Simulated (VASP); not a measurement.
Write the native input for VASP 6.6.1 that does the following.

```
Task                   : relaxation of cell and atoms
Functional             : PBE
Potentials or basis    : VASP PAW PBE potentials, release 64 (Al, O)
Cutoff                 : 600 eV
k mesh                 : 6 × 6 × 6
Occupations            : gaussian, width 0.1 eV
Spin                   : no spin polarisation
Dipole correction      : no
Further INCAR settings : ALGO = Normal; EDIFF = 1e-07; IBRION = 2; EDIFFG = -0.04; NSW = 90; ISIF = 3
```

The structure of AlO2 lies in POSCAR:

```
AlO2
1.0
    1.3047563200      0.7533014100      6.1704618300
   -1.3047563200      0.7533014100      6.1704618300
    0.0000000000     -1.5066028300      6.1704618300
Al O
1 2
Direct
    0.0000000000      0.0000000000      0.0000000000
    0.6012399800      0.6012399800      0.6012399800
    0.3987600200      0.3987600200      0.3987600200
```

The cell was generated, and may not be a known phase.

One way to write it, as run:

INCAR

```
SYSTEM = AlO2
  ALGO = Normal
  EDIFF = 1E-7
  EDIFFG = -0.04
  ENCUT = 600
  GGA = PE
  IBRION = 2
  ISIF = 3
  ISMEAR = 0
  LASPH = .TRUE.
  LCHARG = .FALSE.
  LREAL = .FALSE.
  LWAVE = .FALSE.
  NELM = 80
  NSW = 90
  PREC = Accurate
  SIGMA = 0.1
```

KPOINTS

```
k-points
0
G
  6 6 6
  0 0 0
```

Potentials or basis: VASP PAW PBE potentials, release 64 (Al, O).

The run is started by

```bash
$ cat potpaw_PBE.64/Al/POTCAR potpaw_PBE.64/O/POTCAR > POTCAR
$ mpirun -np 1 vasp_std > vasp.out
```

It gave:

The relaxed volume is 9.85 Å³/atom, the relaxed cell is a = 4.351 Å, b = 4.351 Å, c = 4.351 Å, α = 39.16°, β = 39.16°, γ = 39.16° and the space group after relaxing (to 0.1 Å) is R-3m (No. 166). The energy gained by relaxing is 577.9 meV/atom and the ionic steps are 32. The pressure after relaxing is 0.1 GPa and the band gap on the k mesh is zero (an odd number of electrons rules out a gap without spin polarisation).

Caveat: the k points lie up to 0.42 Å⁻¹ apart in the final cell, too coarse for converged energies and pressures of a metal; the volume moved by over 15 % at a fixed basis, so the end points are rough; an odd number of electrons without spin polarisation forces a metal; a magnetic or distorted state may lie lower.

Run time: 28 min on 1 thread of Intel(R) Xeon(R) Platinum 8259CL CPU @ 2.50GHz (Skylake/Cascade Lake), with other jobs on the host, peak memory 0.42 GiB.
